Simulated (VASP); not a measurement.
Ti, 3 atoms in the cell. It takes space group P6/mmm (No. 191, hexagonal). Conventional cell: a = 4.419 Å, b = 4.419 Å, c = 2.747 Å, α = 90.00°, β = 90.00°, γ = 120.00°. Within 3.6 Å of Ti (site symmetry 6/mmm) lie 14 Ti at 2.75 to 2.90 Å. Within 3.4 Å of Ti (site symmetry -6m2) lie 11 Ti at 2.55 to 2.90 Å. This isn't the form of Ti at room conditions, which is hcp.

* Program: VASP 6.6.1
* Task: single point
* Functional: r2SCAN
* Potentials or basis: VASP PAW PBE potentials, release 64 (Ti_sv)
* Cutoff: 520 eV
* k mesh: 12 × 12 × 14
* Occupations: gaussian, width 0.1 eV
* Spin: no spin polarisation
* Dipole correction: no
* Further INCAR settings: ALGO = Normal; EDIFF = 1e-06; NBANDS = 25

Potentials or basis: VASP PAW PBE potentials, release 64 (Ti_sv).

The run is started by

```console
$ cat potpaw_PBE.64/Ti_sv/POTCAR > POTCAR
$ cp INCAR.step1 INCAR
$ mpirun -np 1 vasp_std > vasp.out
$ cp INCAR.step2 INCAR
$ mpirun -np 1 vasp_std > vasp.out
```

Hardware: 1 thread of AMD EPYC 7R43 64-Core Processor (Zen 3), with other jobs on the host.

Q: How long does it take, and how much memory?

A: Run time: 22 min on 1 thread of AMD EPYC 7R43 64-Core Processor (Zen 3), on a shared host, peak memory 0.22 GiB. Counts: k points 152.
